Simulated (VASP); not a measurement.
A run of VASP 6.6.1 is set up as follows.

File INCAR:

```
PREC = Accurate ; ENCUT = 500
EDIFF = 1E-7 ; ISMEAR = -1
SIGMA = 0.05 ; LREAL = False
LASPH = True ; NELM = 120
ALGO = Normal ; ISIF = 3
LWAVE = False ; LCHARG = False
GGA = PS ; IBRION = 2
NSW = 60 ; EDIFFG = -0.005
PSTRESS = 200.0 ; GGA_COMPAT = False
NELMIN = 4
```

KPOINTS

```
Automatic mesh
0
Gamma
  13 13 13
```

POSCAR

```
Pb
1.0
    2.9152983262      0.0000000000      0.0000000000
    0.0000000000      2.9152983262      0.0000000000
    0.0000000000      0.0000000000      2.9152983262
Pb
1
Direct
    0.0000000000      0.0000000000      0.0000000000
```

Potentials or basis: VASP PAW PBE potentials, release 64 (Pb_d).

Command:

```console
$ cat potpaw_PBE.64/Pb_d/POTCAR > POTCAR
$ mpirun -np 1 vasp_std > vasp.out
```

**Question.** Estimate the space group after relaxing (to 0.1 Å).

**Answer.** Pm-3m (No. 221).

**Question.** Estimate the relaxed volume.

**Answer.** 25.07 Å³/atom.

**Question.** What does it give for the band gap on the k mesh?

**Answer.** Zero (bands 7 and 8 overlap by 8.39 eV).

The path:
```csv
step,energy change (eV),largest force (eV/Å),pressure (GPa),volume (Å³)
1,0.0000,0.0000,21.56,24.78
2,-0.1055,0.0000,17.14,25.65
3,-0.0381,0.0000,19.99,25.07
```

Caveat: the cell is relaxed towards a set pressure, so the run minimises the enthalpy, not the energy; the PAW data sets were made with another functional, which shifts forces and pressure a little; spin-orbit coupling is left out, which moves the levels of the heavy elements.

Run time: the PBEsol cell relaxation behind this took 25 s (wall time) on one MPI rank of Intel Xeon 8481C. The host was shared with other jobs.
